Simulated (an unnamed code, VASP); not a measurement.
## Two plane-wave programs on ZnS

The input INCAR:

```
SYSTEM = ZnS
  PREC = Accurate
  ENCUT = 520
  EDIFF = 1E-6
  ISMEAR = 0
  SIGMA = 0.05
  LREAL = .False.
  LASPH = .True.
  NELM = 80
  ALGO = Normal
  ISIF = 2
  LWAVE = .False.
  LCHARG = .False.
  GGA = PE
  NBANDS = 66
```

The input KPOINTS:

```
Automatic mesh
0
Gamma
  5 7 3
  0 0 0
```

File POSCAR:

```
ZnS
1.0
    5.4431279699      0.0000000000      0.0000000000
    0.0000000000      2.7215639849     -2.7215639849
    0.0000000000     12.4073326419     12.4073326419
Zn S
6 6
Direct
    0.5000000000      0.5000000000      0.0548268462
    0.0000000000      0.0000000000      0.1645024736
    0.5000000000      0.5000000000      0.2741781011
    0.0000000000      0.0000000000      0.3838537285
    0.5000000000      0.5000000000      0.4935293560
    0.0000000000      0.0000000000      0.6032049834
    0.7500000000      0.0000000000      0.2741781011
    0.2500000000      0.5000000000      0.3838537285
    0.7500000000      0.0000000000      0.4935293560
    0.2500000000      0.5000000000      0.6032049834
    0.7500000000      0.0000000000      0.0548268462
    0.2500000000      0.5000000000      0.1645024736
```

Input for the unnamed code:

```yaml
crystal:
  lattice:
    - [5.4431279699, 0.0, 0.0]
    - [0.0, 2.7215639849, -2.7215639849]
    - [0.0, 12.4073326419, 12.4073326419]
  atoms:
    - { symbol: Zn, position: [0.5, 0.5, 0.0548268462] }
    - { symbol: Zn, position: [0.0, 0.0, 0.1645024736] }
    - { symbol: Zn, position: [0.5, 0.5, 0.2741781011] }
    - { symbol: Zn, position: [0.0, 0.0, 0.3838537285] }
    - { symbol: Zn, position: [0.5, 0.5, 0.493529356] }
    - { symbol: Zn, position: [0.0, 0.0, 0.6032049834] }
    - { symbol: S, position: [0.75, 0.0, 0.2741781011] }
    - { symbol: S, position: [0.25, 0.5, 0.3838537285] }
    - { symbol: S, position: [0.75, 0.0, 0.493529356] }
    - { symbol: S, position: [0.25, 0.5, 0.6032049834] }
    - { symbol: S, position: [0.75, 0.0, 0.0548268462] }
    - { symbol: S, position: [0.25, 0.5, 0.1645024736] }
basis:
  ecutwfc: 420
kpoints:
  mp_grid: { grid: [5, 7, 3] }
hamiltonian:
  xc: pbe
scf:
  occupations: { method: gaussian, width: 0.05 }
output:
  forces: true
  stress: true
  eigenvalues: true
```

Alike in both runs: task single point; functional PBE; k mesh 5 × 7 × 3; occupations gaussian, width 0.05 eV; no spin polarisation.

|  | VASP | unnamed code |
| --- | --- | --- |
| version | VASP 6.6.1 | unnamed code |
| potentials or method | VASP PAW PBE potentials, release 64 (Zn, S) | scalar-relativistic, plane waves, PAW |
| plane-wave cutoff (eV) | 520 | 420 |
| valence electrons in the cell | 108 | 108 |

|  | VASP | unnamed code | unnamed code less VASP |
| --- | --- | --- | --- |
| gap on the k mesh at the Fermi level (eV) | 1.57 | 1.57 | +0.007 |
| least direct gap on the mesh (eV) | 1.57 | 1.57 | +0.007 |
| rms of the force components (eV/Å) | 0.485 | 0.483 | -0.0022 |

Atom by atom the forces differ by 0.005 eV/Å (rms over components).

Run times:

- unnamed code: 26 s of wall time on 2 threads of an Arm Neoverse V2, started by `dft run input.yaml --threads 2 --pin off --max-ram 5120MiB --backend cpu --events-out ev --progress --plain --runs-dir out`.

Each time is that of a single run on a shared host, so it is rough. A run may also have computed things that aren't shown. The unnamed code was a development build. These times show the scale of the cost.
